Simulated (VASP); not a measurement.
# Zn2Ga2O3 (P-6m2) in VASP: further runs

Runs on Zn2Ga2O3. Level: PBE. Tasks: single point, relaxation of cell and atoms.

Everything below comes from runs of VASP 6.6.1. Logs are shortened: lines on timing, memory, paths and dates and some standing lists are left out, and cuts for length are marked.

### Step 1. The cell of the first run

The structure is hexagonal, space group P-6m2 (No. 187). The conventional cell has a = 3.191 Å, b = 3.191 Å, c = 11.531 Å, α = 90.00°, β = 90.00°, γ = 120.00°. Zn (site symmetry -6m2) has 2 Ga at 2.49 Å and 6 Zn at 3.19 Å within 3.3 Å. Zn (site symmetry -6m2) has 3 O at 1.84 Å within 2.4 Å. Within 2.6 Å of Ga (site symmetry 3m) lie 3 O at 1.98 Å and 1 Zn at 2.49 Å. O (site symmetry 3m) has 3 Ga at 1.98 Å and 1 Zn at 2.55 Å within 2.6 Å. O (site symmetry -6m2) has 3 Zn at 1.84 Å within 2.4 Å.

The cell was generated, and may not be a known phase.

### Step 2. Single point, PBE

Contents of INCAR:

```
SYSTEM = Zn2Ga2O3
PREC = Accurate ; ENCUT = 520
EDIFF = 1E-6 ; ISMEAR = 0
SIGMA = 0.15 ; LREAL = .FALSE.
LASPH = .TRUE. ; NELM = 80
ALGO = Normal ; ISIF = 2
LWAVE = .FALSE. ; LCHARG = .FALSE.
GGA = PE ; NBANDS = 43
```

Contents of KPOINTS:

```
Automatic mesh
0
G
  4 4 2
  0 0 0
```

Contents of POSCAR:

```
Zn2Ga2O3
1.0
    3.1911754589     -0.0000000024      0.0000000000
   -1.5955877274      2.7636390166      0.0000000000
    0.0000000000      0.0000000000     11.5309907818
Zn Ga O
2 2 3
Direct
    0.0000000000      0.0000000000      0.5000000000
    0.3333333333      0.6666666667      0.0000000000
    0.0000000000      0.0000000000      0.7158914437
    0.0000000000      0.0000000000      0.2841085563
    0.3333333333      0.6666666667      0.7791293102
    0.3333333333      0.6666666667      0.2208706898
    0.0000000000      0.0000000000      0.0000000000
```

Potentials or basis: VASP PAW PBE potentials, release 64 (Zn, Ga_d, O).

The run is started by

```sh
> cat potpaw_PBE.64/Zn/POTCAR potpaw_PBE.64/Ga_d/POTCAR potpaw_PBE.64/O/POTCAR > POTCAR
> mpirun -np 1 vasp_std > vasp.out
```

OUTCAR:

```text
SYSTEM = Zn2Ga2O3
   PREC = Accurate
   ENCUT = 520
   EDIFF = 1E-6
   ISMEAR = 0
   LREAL = .FALSE.
   LASPH = .TRUE.
   NELM = 80
   ISIF = 2
   GGA = PE

 ion  position               nearest neighbor table
   1  0.000  0.000  0.500-   3 2.49   4 2.49
   2  0.333  0.667  0.000-   7 1.84   7 1.84   7 1.84
   3  0.000  0.000  0.716-   5 1.98   5 1.98   5 1.98   1 2.49
   4  0.000  0.000  0.284-   6 1.98   6 1.98   6 1.98   1 2.49
   5  0.333  0.667  0.779-   3 1.98   3 1.98   3 1.98
   6  0.333  0.667  0.221-   4 1.98   4 1.98   4 1.98
   7  0.000  0.000  0.000-   2 1.84   2 1.84   2 1.84

  LATTYP: Found a hexagonal cell.
 ALAT       =     3.1911754589
 C/A-ratio  =     3.6133991786

  Lattice vectors:

 A1 = (   3.1911754589,  -0.0000000024,   0.0000000000)
 A2 = (  -1.5955877274,   2.7636390166,   0.0000000000)
 A3 = (   0.0000000000,   0.0000000000,  11.5309907818)

Analysis of symmetry for initial positions (statically):
=====================================================================
 Subroutine PRICEL returns:
 Original cell was already a primitive cell.

 Routine SETGRP: Setting up the symmetry group for a
 hexagonal supercell.

 Subroutine GETGRP returns: Found 12 space group operations
 (whereof 12 operations were pure point group operations)
 out of a pool of 24 trial point group operations.

The static configuration has the point symmetry D_3h.

Analysis of symmetry for dynamics (positions and initial velocities):
=====================================================================
 Subroutine PRICEL returns:
 Original cell was already a primitive cell.

 Routine SETGRP: Setting up the symmetry group for a
 hexagonal supercell.

 Subroutine GETGRP returns: Found 12 space group operations
 (whereof 12 operations were pure point group operations)
 out of a pool of 24 trial point group operations.

The dynamic configuration has the point symmetry D_3h.

 Subroutine INISYM returns: Found 12 space group operations
 (whereof 12 operations are pure point group operations),
 and found     1 'primitive' translations

----------------------------------------------------------------------------------------

                                     Primitive cell

[... 83 lines left out ...]
   EDIFF  = 0.1E-05   stopping-criterion for ELM
   LREAL  =      F    real-space projection
   EDIFFG = 0.1E-04   stopping-criterion for IOM
   NSW    =      0    number of steps for IOM
   IBRION =     -1    ionic relax: 0-MD 1-quasi-New 2-CG
   NFREE  =      0    steps in history (QN), initial steepest desc. (CG)
   ISIF   =      2    stress and relaxation
   ISYM   =      2    0-nonsym 1-usesym 2-fastsym
   POTIM  = 0.5000    time-step for ionic-motion
   TEBEG  =    0.0;   TEEND  =   0.0 temperature during run
   PSTRESS=    0.0 pullay stress
   NELECT =      68.0000    total number of electrons
   NUPDOWN=      -1.0000    fix difference up-down
   EMIN   =  10.00;   EMAX   =-10.00  energy-range for DOS
   EFERMI =   0.00;   METHOD = LEGACY
   ISMEAR =     0;   SIGMA  =   0.15  broadening in eV -4-tet -1-fermi 0-gaus
   EFERMI_NEDOS =   21; number of points for ismear=-14 and -15
   IALGO  =     38    algorithm
   IMIX   =      4    mixing-type and parameters
     AMIX     =   0.40;   BMIX     =  1.00
     AMIX_MAG =   1.60;   BMIX_MAG =  1.00
  volume/ion in A,a.u.               =      14.53        98.04
  Fermi-wavevector in a.u.,A,eV,Ry     =   1.431567  2.705269 27.883552  2.049383
  Thomas-Fermi vector in A             =   2.551289
   LORBIT       =      0    0 simple, 1 ext, 2 COOP (PROOUT), +10 PAW based schemes
   GGA     = PE    functional components
   LHFCALC =     F    Hartree Fock is set to
   AEXX    =    0.0000 exact exchange contribution
   IVDW    =     0    specifies the selected vdW correction
   LEPSILON=     F    determine dielectric tensor
   LRPA    =     F    only Hartree local field effects (RPA)
 non-spin polarized calculation
 Gauss-broadening in eV      SIGMA  =   0.15
  energy-cutoff  :      520.00
  volume of cell :      101.69
 maximum number of plane-waves:      2752
 NGX is ok and might be reduce to    24

 number of electron      67.9999993 magnetization

 Free energy of the ion-electron system (eV)
  ---------------------------------------------------
  ext. energy  EPLUGINS =         0.00000000
  ---------------------------------------------------
  free energy    TOTEN  =       -30.37153913 eV

  energy without entropy =      -30.32020705  energy(sigma->0) =      -30.34587309

 E-fermi :   2.5058     XC(G=0): -10.4060

 val. band max:        2.4737579953   @ k =   0.0000   0.0000   0.0000
 cond. band min:       2.5253025115   @ k =   0.0000   0.0000   0.0000
 fundamental gap:      0.0515445161
 Fermi energy:         2.5057689382

 k-point     1 :       0.0000    0.0000    0.0000
  band No.  band energies     occupation
      1     -16.7754      2.00000
      2     -16.7426      2.00000
      3     -15.5430      2.00000
      4     -12.0100      2.00000
      5     -12.0100      2.00000
      6     -12.0099      2.00000
[... 357 lines left out ...]
     42      10.3804      0.00000
     43      10.6252      0.00000

------------------------ aborting loop because EDIFF is reached ----------------------------------------

  FORCE on cell =-STRESS in cart. coord.  units (eV):
  Direction    XX          YY          ZZ          XY          YZ          ZX
  --------------------------------------------------------------------------------------
  -------------------------------------------------------------------------------------
  Total        0.6132632      0.6132632     -0.1006764     -0.0000000      0.0000000      0.0000000
  in kB        9.6618186      9.6618186     -1.5861337     -0.0000000      0.0000000      0.0000000
  external PRESSURE =       5.9125012 kB  Pullay stress =       0.0000000 kB

 VOLUME and BASIS-vectors are now :
 -----------------------------------------------------------------------------
  energy-cutoff  :      520.00
  volume of cell :      101.69
      direct lattice vectors                 reciprocal lattice vectors
     3.191175459 -0.000000002  0.000000000     0.313364155  0.180920879  0.000000000
    -1.595587727  2.763639017  0.000000000     0.000000000  0.361841758  0.000000000
     0.000000000  0.000000000 11.530990782     0.000000000  0.000000000  0.086722817

 POSITION                                       TOTAL-FORCE (eV/Angst)
 -----------------------------------------------------------------------------------
      0.00000      0.00000      5.76550         0.000000      0.000000      0.000000
      0.00000      1.84243      0.00000         0.000000      0.000000      0.000000
      0.00000      0.00000      8.25494        -0.000000      0.000000     -0.089284
      0.00000      0.00000      3.27605        -0.000000      0.000000      0.089284
      0.00000      1.84243      8.98413         0.000000      0.000000      0.006739
      0.00000      1.84243      2.54686         0.000000     -0.000000     -0.006739
      0.00000      0.00000      0.00000         0.000000     -0.000000      0.000000
 -----------------------------------------------------------------------------------
    total drift:                                0.000000     -0.000000     -0.000000

  FREE ENERGIE OF THE ION-ELECTRON SYSTEM (eV)
  ---------------------------------------------------
  free  energy   TOTEN  =       -30.3715391255 eV

  energy  without entropy=      -30.3202070455  energy(sigma->0) =      -30.34587309
```

Wall time 24 s (1 thread of Intel Xeon 6975P-C (Granite Rapids), shared host); peak memory 0.22 GiB.

Results:

```
Free energy            : -30.3715 eV
Pressure               : 0.6 GPa
Largest force          : 0.089 eV/Å
Band gap on the k mesh : zero (bands 34 and 35 overlap by 0.09 eV)
```

Forces on the atoms (eV/Å):
```
Zn   0.000  0.000  0.000
Zn   0.000  0.000  0.000
Ga   0.000  0.000 -0.089
Ga   0.000  0.000  0.089
O    0.000  0.000  0.007
O    0.000  0.000 -0.007
O    0.000  0.000  0.000
```

Caveat: the k points lie up to 0.57 Å⁻¹ apart.

### Step 3. Relaxation of cell and atoms, PBE

This run uses another cell than the first one, of 15.80 Å³/atom.

Contents of INCAR:

```
PREC = Accurate
ENCUT = 600
EDIFF = 1E-6
ISMEAR = 0
SIGMA = 0.15
LREAL = F
LASPH = T
NELM = 80
ALGO = Normal
ISIF = 3
LWAVE = F
LCHARG = F
GGA = PE
IBRION = 2
NSW = 36
EDIFFG = -0.08
```

Contents of KPOINTS:

```
regular mesh
0
Gamma
  4 4 2
```

Contents of POSCAR:

```
Zn2Ga2O3
1.0
    3.8002666500      0.0000000000      0.0000000000
   -1.9001333200      3.2911274600      0.0000000000
    0.0000000000      0.0000000000      8.8440159400
Zn Ga O
2 2 3
Direct
    0.0000000000      0.0000000000      0.5000000000
    0.3333333300      0.6666666700      0.0000000000
    0.0000000000      0.0000000000      0.7260104400
    0.0000000000      0.0000000000      0.2739895600
    0.3333333300      0.6666666700      0.7835934400
    0.3333333300      0.6666666700      0.2164065600
    0.0000000000      0.0000000000      0.0000000000
```

Potentials or basis: VASP PAW PBE potentials, release 64 (Zn, Ga_d, O).

The run is started by

```sh
> cat potpaw_PBE.64/Zn/POTCAR potpaw_PBE.64/Ga_d/POTCAR potpaw_PBE.64/O/POTCAR > POTCAR
> mpirun -np 1 vasp_std > vasp.out
```

Run time: 7 min. Hardware: 1 thread of Intel Xeon 6975P-C (Granite Rapids), shared host; peak memory 0.27 GiB.

Results (log left out):

* Free energy: -30.3320 eV
* Relaxed volume: 14.35 Å³/atom
* Relaxed cell: a = 3.220 Å, b = 3.220 Å, c = 11.187 Å, α = 90.00°, β = 90.00°, γ = 120.00°
* Space group after relaxing (to 0.1 Å): P-6m2 (No. 187)
* Energy gained by relaxing: 538.9 meV/atom
* Ionic steps: 20
* Pressure after relaxing: 0.0 GPa
* Largest force after relaxing: 0.072 eV/Å
* Band gap on the k mesh: zero (bands 34 and 35 overlap by 0.07 eV)

Forces in eV/Å, atoms in the order of the input:
```
Zn   0.000  0.000  0.000
Zn   0.000  0.000  0.000
Ga   0.000  0.000 -0.072
Ga   0.000  0.000  0.072
O    0.000  0.000 -0.044
O    0.000  0.000  0.044
O    0.000  0.000  0.000
```

Stress tensor (GPa, compression positive):
```
 0.14  0.00  0.00
 0.00  0.14  0.00
 0.00  0.00 -0.42
```

The path:
| step | energy change (eV) | largest force (eV/Å) | pressure (GPa) | volume (Å³) |
| --- | --- | --- | --- | --- |
| 1 | 0.0000 | 8.0789 | 4.00 | 110.61 |
| 2 | -2.6560 | 1.0249 | -5.94 | 115.41 |
| 3 | -2.8378 | 1.0764 | -7.25 | 114.06 |
| 4 | -2.8400 | 1.0526 | -7.21 | 113.99 |
| 5 | -2.8402 | 0.9876 | -7.14 | 113.86 |
| 6 | -3.2071 | 0.7900 | -0.07 | 103.51 |
| 7 | -3.2142 | 0.7538 | 1.29 | 102.06 |
| 8 | -3.3286 | 0.4680 | 1.23 | 101.80 |
| 9 | -3.4518 | 0.5934 | 1.16 | 101.07 |
| 10 | -3.5440 | 0.4169 | -0.84 | 102.65 |
| 11 | -3.5616 | 0.4020 | -1.94 | 103.78 |
| 12 | -3.6168 | 0.6183 | 0.35 | 101.09 |
| 13 | -3.6233 | 0.7449 | 1.65 | 99.82 |
| 14 | -3.6683 | 0.6301 | 1.58 | 99.51 |
| 15 | -3.7491 | 0.1760 | 1.45 | 98.55 |
| 16 | -3.7525 | 0.2225 | 1.44 | 98.27 |
| 17 | -3.7646 | 0.2333 | 0.02 | 99.82 |
| 18 | -3.7657 | 0.2385 | -0.48 | 100.39 |
| 19 | -3.7714 | 0.0984 | -0.14 | 100.45 |
| 20 | -3.7720 | 0.0719 | -0.05 | 100.48 |

Final structure:
```cif
data_structure
_symmetry_space_group_name_H-M 'P 1'
_symmetry_Int_Tables_number 1
_cell_length_a 3.2204
_cell_length_b 3.2204
_cell_length_c 11.1872
_cell_angle_alpha 90.000
_cell_angle_beta 90.000
_cell_angle_gamma 120.000
_cell_volume 100.48
loop_
_atom_site_label
_atom_site_type_symbol
_atom_site_fract_x
_atom_site_fract_y
_atom_site_fract_z
_atom_site_occupancy
Zn1 Zn 0.00000 0.00000 0.50000 1
Zn2 Zn 0.33333 0.66667 0.00000 1
Ga1 Ga 0.00000 0.00000 0.72197 1
Ga2 Ga 0.00000 0.00000 0.27803 1
O1 O 0.33333 0.66667 0.78468 1
O2 O 0.33333 0.66667 0.21532 1
O3 O 0.00000 0.00000 0.00000 1
```

Levels at points of the mesh, in eV from the Fermi level:
```tsv
k point	band 31	band 32	band 33	band 34	band 35	band 36	band 37	band 38
(0.00, 0.00, 0.00)	-3.05	-0.73	-0.11	0.01	0.01	2.62	3.84	5.95
(0.50, 0.00, 0.00)	-1.98	-1.80	-1.09	-0.23	-0.04	3.04	3.78	5.15
(0.00, 0.00, 0.50)	-2.22	-1.61	0.01	0.01	0.67	2.14	4.01	6.03
(0.50, 0.00, 0.50)	-2.00	-1.98	-1.11	-0.15	-0.05	2.99	3.75	5.25
```

Caveat: the k points lie up to 0.56 Å⁻¹ apart in the final cell; a cell axis changed by over 15 % at a fixed basis, so the end point is rough; the relaxation stopped at a loose force limit of 0.08 eV/Å, so its end isn't a converged minimum.

The gap in the log of VASP goes by the Fermi energy; the results here count the filled bands.